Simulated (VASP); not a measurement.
# YN (rocksalt type) (Immm) in VASP: notebook, part 2 of 2

VASP 6.6.1. Earlier steps stand in the parts before.

### Step 3. Electric field gradients, PBE (xy shear strain of +3 %)

Contents of INCAR:

```
SYSTEM = YN
  PREC = Accurate
  ENCUT = 520
  EDIFF = 1E-8
  ISMEAR = -1
  SIGMA = 0.03
  LREAL = .FALSE.
  LASPH = .TRUE.
  NELM = 120
  ALGO = Normal
  ISIF = 2
  LWAVE = .FALSE.
  LCHARG = .FALSE.
  GGA = PE
  LEFG = .TRUE.
  NBANDS = 15
  GGA_COMPAT = .FALSE.
```

Contents of KPOINTS:

```
Automatic mesh
0
G
  15 15 15
  0 0 0
```

Contents of POSCAR:

```
YN
1.0
    0.0367901800      2.4526786639      2.4526786639
    2.4526786639      0.0367901800      2.4526786639
    2.4894688439      2.4894688439      0.0000000000
Y N
1 1
Direct
    0.0000000000      0.0000000000      0.0000000000
    0.5000000000      0.5000000000      0.5000000000
```

Potentials or basis: VASP PAW PBE potentials, release 64 (Y_sv, N).

The run is started by

```
> cat potpaw_PBE.64/Y_sv/POTCAR potpaw_PBE.64/N/POTCAR > POTCAR
> mpirun -np 1 vasp_std > vasp.out
```

OUTCAR:

```text
SYSTEM = YN
   PREC = Accurate
   ENCUT = 520
   EDIFF = 1E-8
   ISMEAR = -1
   LREAL = .FALSE.
   LASPH = .TRUE.
   NELM = 120
   ISIF = 2
   GGA = PE

 ion  position               nearest neighbor table
   1  0.000  0.000  0.000-   2 2.45   2 2.45   2 2.45   2 2.45   2 2.45   2 2.45
   2  0.500  0.500  0.500-   1 2.45   1 2.45   1 2.45   1 2.45   1 2.45   1 2.45

  LATTYP: Found a body centered orthorhombic cell.
 ALAT       =     3.4165822591
 B/A-ratio  =     1.0304568528
 C/A-ratio  =     1.4357498095

  Lattice vectors:

 A1 = (   2.4526786639,   0.0367901800,  -2.4526786639)
 A2 = (  -2.4526786639,  -0.0367901800,  -2.4526786639)
 A3 = (   0.0367901800,   2.4526786639,   2.4526786639)

Analysis of symmetry for initial positions (statically):
=====================================================================
 Subroutine PRICEL returns:
 Original cell was already a primitive cell.

 Routine SETGRP: Setting up the symmetry group for a
 body centered orthorhombic supercell.

 Subroutine GETGRP returns: Found  8 space group operations
 (whereof  8 operations were pure point group operations)
 out of a pool of  8 trial point group operations.

The static configuration has the point symmetry D_2h.

Analysis of symmetry for dynamics (positions and initial velocities):
=====================================================================
 Subroutine PRICEL returns:
 Original cell was already a primitive cell.

 Routine SETGRP: Setting up the symmetry group for a
 body centered orthorhombic supercell.

 Subroutine GETGRP returns: Found  8 space group operations
 (whereof  8 operations were pure point group operations)
 out of a pool of  8 trial point group operations.

The dynamic configuration has the point symmetry D_2h.

 Subroutine INISYM returns: Found  8 space group operations
 (whereof  8 operations are pure point group operations),
 and found     1 'primitive' translations

----------------------------------------------------------------------------------------

                                     Primitive cell

  volume of cell :      29.5022

  direct lattice vectors                    reciprocal lattice vectors
     0.036790180  2.452678664  2.452678664    -0.206963195  0.206963195  0.203858747
     2.452678664  0.036790180  2.452678664     0.206963195 -0.206963195  0.203858747
     2.489468844  2.489468844  0.000000000     0.200846056  0.200846056 -0.203858747

  length of vectors
     3.468806535  3.468806535  3.520640602     0.356687422  0.356687422  0.349623606

  position of ions in fractional coordinates (direct lattice)
     0.000000000  0.000000000  0.000000000
     0.500000000  0.500000000  0.500000000

  ion indices of the primitive-cell ions
   primitive index   ion index
                 1           1
                 2           2

----------------------------------------------------------------------------------------

 KPOINTS: Automatic mesh

Automatic generation of k-mesh.
 Grid dimensions read from file:
 generate k-points for:   15   15   15

 Generating k-lattice:
[... 82 lines left out ...]
     AMIX_MAG =   1.60;   BMIX_MAG =  1.00
  volume/ion in A,a.u.               =      14.75        99.55
  Fermi-wavevector in a.u.,A,eV,Ry     =   1.335048  2.522874 24.250372  1.782352
  Thomas-Fermi vector in A             =   2.463782
   LORBIT       =      0    0 simple, 1 ext, 2 COOP (PROOUT), +10 PAW based schemes
   GGA     = PE    functional components
   LHFCALC =     F    Hartree Fock is set to
   AEXX    =    0.0000 exact exchange contribution
   IVDW    =     0    specifies the selected vdW correction
   LEPSILON=     F    determine dielectric tensor
   LRPA    =     F    only Hartree local field effects (RPA)
 non-spin polarized calculation
  energy-cutoff  :      520.00
  volume of cell :       29.50
 maximum number of plane-waves:       821
 NGX is ok and might be reduce to    28
   NGX = 13   NGY = 13   NGZ = 13

 number of electron      16.0000001 magnetization

 Free energy of the ion-electron system (eV)
  ---------------------------------------------------
  ext. energy  EPLUGINS =         0.00000000
  ---------------------------------------------------
  free energy    TOTEN  =       -18.21901982 eV

  energy without entropy =      -18.21899253  energy(sigma->0) =      -18.21900618

 E-fermi :   4.2165     XC(G=0): -11.1995

 val. band max:        4.1623457382   @ k =   0.0000   0.0000   0.0000
 cond. band min:       4.3178923735   @ k =   0.4667   0.4667   0.0000
 fundamental gap:      0.1555466353
 Fermi energy:         4.2164600146

 k-point     1 :       0.0000    0.0000    0.0000
  band No.  band energies     occupation
      1     -36.7828      2.00000
      2     -16.4402      2.00000
      3     -16.4338      2.00000
      4     -16.4252      2.00000
      5      -8.7947      2.00000
      6       4.0336      1.99550
      7       4.0924      1.96851
      8       4.1623      1.71722
      9       7.0356      0.00000
     10       7.1690      0.00000
     11       7.4090      0.00000
     12       8.1956      0.00000
     13       9.1823      0.00000
     14       9.1854      0.00000
[... 401 lines left out ...]
      2     -16.7547      2.00000
      3     -16.5216      2.00000
      4     -16.4942      2.00000
      5      -8.2649      2.00000
      6       2.0592      2.00000
      7       3.5276      2.00000
      8       3.6007      2.00000
      9       6.3477      0.00000
     10       8.5490      0.00000
     11       8.7783      0.00000
     12       9.1930      0.00000
     13       9.7550      0.00000
     14      12.0562      0.00000
     15      17.1573      0.00000

 [... further k-points ...]

------------------------ aborting loop because EDIFF is reached ----------------------------------------

  FORCE on cell =-STRESS in cart. coord.  units (eV):
  Direction    XX          YY          ZZ          XY          YZ          ZX
  --------------------------------------------------------------------------------------
  -------------------------------------------------------------------------------------
  Total       -0.0108276     -0.0108276     -0.0361632     -0.6857577      0.0000000      0.0000000
  in kB       -0.5880164     -0.5880164     -1.9639166    -37.2414898      0.0000000      0.0000000
  external PRESSURE =      -1.0466498 kB  Pullay stress =       0.0000000 kB

 VOLUME and BASIS-vectors are now :
 -----------------------------------------------------------------------------
  energy-cutoff  :      520.00
  volume of cell :       29.50
      direct lattice vectors                 reciprocal lattice vectors
     0.036790180  2.452678664  2.452678664    -0.206963195  0.206963195  0.203858747
     2.452678664  0.036790180  2.452678664     0.206963195 -0.206963195  0.203858747
     2.489468844  2.489468844  0.000000000     0.200846056  0.200846056 -0.203858747

 POSITION                                       TOTAL-FORCE (eV/Angst)
 -----------------------------------------------------------------------------------
      0.00000      0.00000      0.00000        -0.000000      0.000000      0.000000
      2.48947      2.48947      2.45268         0.000000     -0.000000      0.000000
 -----------------------------------------------------------------------------------
    total drift:                                0.000000      0.000000      0.000000

  FREE ENERGIE OF THE ION-ELECTRON SYSTEM (eV)
  ---------------------------------------------------
  free  energy   TOTEN  =       -18.2190198234 eV

  energy  without entropy=      -18.2189925295  energy(sigma->0) =      -18.21900618

 Electric field gradients (V/A^2)
---------------------------------------------------------------------
 ion       V_xx      V_yy      V_zz      V_xy      V_xz      V_yz
---------------------------------------------------------------------
   1       0.244     0.244    -0.487    -7.416     0.000     0.000
   2      -0.031    -0.031     0.061     1.544    -0.001    -0.001
---------------------------------------------------------------------

 Electric field gradients after diagonalization (V/A^2)
 (convention: |V_zz| > |V_xx| > |V_yy|)
----------------------------------------------------------------------
 ion       V_xx      V_yy      V_zz     asymmetry (V_yy - V_xx)/ V_zz
----------------------------------------------------------------------
   1      -7.172    -0.487     7.660       0.873
   2       1.513     0.061    -1.575       0.922
----------------------------------------------------------------------

           NMR quadrupolar parameters

 Cq : quadrupolar parameter    Cq=e*Q*V_zz/h
 eta: asymmetry parameters     (V_yy - V_xx)/ V_zz
 Q  : nuclear electric quadrupole moment in mb (millibarn)
----------------------------------------------------------------------
 ion       Cq(MHz)       eta       Q (mb)
----------------------------------------------------------------------
   1       0.019       0.873       1.000
   2      -0.004       0.922       1.000
----------------------------------------------------------------------
```

OSZICAR:

```text
N       E                     dE             d eps       ncg     rms          rms(c)
DAV:   1     0.525653069192E+02    0.52565E+02   -0.83768E+03 15360   0.107E+03
DAV:   2    -0.189412042471E+02   -0.71507E+02   -0.65345E+02 20975   0.229E+02
DAV:   3    -0.218719108848E+02   -0.29307E+01   -0.29139E+01 19535   0.396E+01
DAV:   4    -0.219213940849E+02   -0.49483E-01   -0.49466E-01 18367   0.508E+00
DAV:   5    -0.219222022030E+02   -0.80812E-03   -0.80811E-03 19112   0.552E-01    0.303E+01
DAV:   6    -0.184924575644E+02    0.34297E+01   -0.89108E+00 17012   0.245E+01    0.327E+01
DAV:   7    -0.182490460077E+02    0.24341E+00   -0.55325E-01 19555   0.651E+00    0.235E+01
DAV:   8    -0.182452887985E+02    0.37572E-02   -0.27087E-01 22853   0.459E+00    0.999E+00
DAV:   9    -0.182184968091E+02    0.26792E-01   -0.42121E-02 20995   0.207E+00    0.177E+00
DAV:  10    -0.182190005129E+02   -0.50370E-03   -0.41905E-03 16956   0.573E-01    0.441E-01
DAV:  11    -0.182190260502E+02   -0.25537E-04   -0.25628E-04 20164   0.139E-01    0.274E-01
DAV:  12    -0.182190189908E+02    0.70595E-05   -0.21984E-05 19413   0.403E-02    0.683E-02
DAV:  13    -0.182190197925E+02   -0.80169E-06   -0.15032E-06 16557   0.121E-02    0.735E-03
DAV:  14    -0.182190198712E+02   -0.78743E-07   -0.14416E-07 21122   0.311E-03    0.103E-03
DAV:  15    -0.182190198437E+02    0.27520E-07   -0.10027E-08 16288   0.797E-04    0.291E-04
DAV:  16    -0.182190198243E+02    0.19340E-07   -0.10674E-09  8478   0.345E-04    0.151E-04
DAV:  17    -0.182190198234E+02    0.98498E-09   -0.28679E-10  7981   0.188E-04
   1 F= -.18219020E+02 E0= -.18219006E+02  d E =-.272939E-04
```

Wall time 4 min (1 thread of Intel Xeon Platinum 8488C (Sapphire Rapids), shared host); peak memory 0.39 GiB.

Results:

```yaml
Free_energy: -18.2190 eV
Pressure: -0.1 GPa
Band_gap_on_the_k_mesh: 0.16 eV, indirect (least direct gap 0.54 eV)
```

Electric field gradients, principal values (V/Å²):
```csv
atom,least,middle,greatest (by size)
1 Y,-0.487,-7.172,7.660
2 N,0.061,1.513,-1.575
```

Caveat: the cell differs from its parent crystal (xy shear strain of +3 %); without QUAD_EFG the Cq values of the log hold for a quadrupole moment of 1 mb, not for the nuclei.
